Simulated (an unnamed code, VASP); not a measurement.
**KF: VASP beside the unnamed code**

The input INCAR:

```
PREC = Accurate ; ENCUT = 600
EDIFF = 1E-7 ; ISMEAR = -1
SIGMA = 0.08 ; LREAL = F
LASPH = T ; NELM = 100
ALGO = Normal ; ISIF = 3
LWAVE = F ; LCHARG = F
GGA = PE ; IBRION = 2
NSW = 100 ; EDIFFG = -0.005
```

The input KPOINTS:

```
Automatic mesh
0
Gamma
  16 16 16
```

Contents of POSCAR:

```
KF
1.0
    0.0000000000      2.2416464728      2.2416464728
    2.2416464728      0.0000000000      2.2416464728
    2.2416464728      2.2416464728      0.0000000000
K F
1 1
Direct
    0.0000000000      0.0000000000      0.0000000000
    0.5000000000      0.5000000000      0.5000000000
```

Input for the unnamed code:

```yaml
crystal:
  lattice:
    - [0.0, 2.2416464728, 2.2416464728]
    - [2.2416464728, 0.0, 2.2416464728]
    - [2.2416464728, 2.2416464728, 0.0]
  atoms:
    - { symbol: K, position: [0.0, 0.0, 0.0] }
    - { symbol: F, position: [0.5, 0.5, 0.5] }
kpoints:
  mp_grid: { grid: [16, 16, 16] }
scf:
  occupations: { method: fermi_dirac, width: 0.08 }
hamiltonian:
  xc: pbe
  pseudopotentials: { kind: paw }
output:
  forces: true
  stress: true
relax:
  f_tol: 0.005
  max_steps: 80
  cell: {}
```

Alike in both runs: task relaxation of cell and atoms; functional PBE; k mesh 16 × 16 × 16; occupations fermi-dirac, width 0.08 eV; no spin polarisation.

```csv
,VASP,unnamed code
version,VASP 6.6.1,unnamed code
potentials or method,"VASP PAW PBE potentials, release 64 (K_sv, F)","PAW with the unnamed code's default frozen-core files, scalar-relativistic"
plane-wave cutoff (eV),600,420
valence electrons in the cell,16,16
```

The unnamed code gave:

* relaxed volume (Å³/atom): 19.90
* relaxed length of the cell vector where the two differ most in proportion (Å): 3.832

Q: Which values does VASP return?

A: Relaxed volume (Å³/atom): 18.66; relaxed length of the cell vector where the two differ most in proportion (Å): 3.751.

One of these differences is far larger than is usual between the two programs; its cause wasn't traced.

Noted on VASP's run: the volume moved by over 15 %.

Time and hardware:

|  | VASP | unnamed code |
| --- | --- | --- |
| wall time | not given | 27 s |
| run on | 1 core | 1 thread |
| processor | AMD EPYC 7R43 (Zen 3) | not recorded |
| launch command | `mpirun -np 1 vasp_std > vasp.out` | `dft run input.yaml --threads 1 --pin off --max-ram 2048MiB --backend cpu --events-out ev --progress --plain --runs-dir out` |

Each time is that of a single run on a host shared with other jobs, which can slow it. The unnamed code's time covers its whole relaxation, of 13 steps. The unnamed code was a development build.
